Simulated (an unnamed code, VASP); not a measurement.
Al4NF in VASP and in the unnamed code

```
Al N F
1.0
     4.00453    0.00000    0.00000
     0.00000    4.00453    0.00000
     0.00000    0.00000    8.03928
Al N F
4 1 1
Direct
  0.50000 0.00000 0.00000
  0.00000 0.50000 0.00000
  0.00000 0.00000 0.34217
  0.00000 0.00000 0.65783
  0.50000 0.50000 0.50000
  0.00000 0.00000 0.00000
```

Change from the starting cell: species swapped into the AlTlF4 type (P4/mmm, No. 123).

Alike in both runs: functional PBE; k mesh 6 × 6 × 4; occupations gaussian, width 0.1 eV; collinear spin.

The unnamed code relaxed the structure, and its values are those at the end. VASP's run is a single point on that final structure, the one shown.

|  | VASP | unnamed code |
| --- | --- | --- |
| version | VASP 6.6.1 | unnamed code |
| potentials or method | VASP PAW PBE potentials, release 64 (Al, N, F) | scalar-relativistic, plane waves, PAW |
| plane-wave cutoff (eV) | 520 | 420 |
| valence electrons in the cell | 24 | 24 |

```csv
,VASP,unnamed code,unnamed code less VASP
gap on the k mesh at the Fermi level (eV),none,none,-
pressure (GPa),-1.6,0.1,+1.64
rms of the force components (eV/Å),0.086,0.002,-0.0845
net moment per atom (μB),0.00,0.30,+0.302
size of the moment on the site where the two differ most (μB),0.00,1.64,+1.642
```

The net moments are unlike, so the other rows may belong to different states. Site moments also hang on the region over which each program counts them. A gap of «none» marks a metal or a gap that the smearing closes.

Run times:

- unnamed code: 241 s of wall time on 1 thread of an Intel Xeon at 2.5 GHz (Skylake/Cascade Lake), started by `dft run input.yaml --threads 1 --pin off --max-ram 2560MiB --backend cpu --events-out ev --progress --plain --runs-dir out`.

Each run was timed once on a shared host, so it is rough. The unnamed code's time covers its whole relaxation, of 15 steps. The unnamed code was a development build. These times show the scale of the cost.
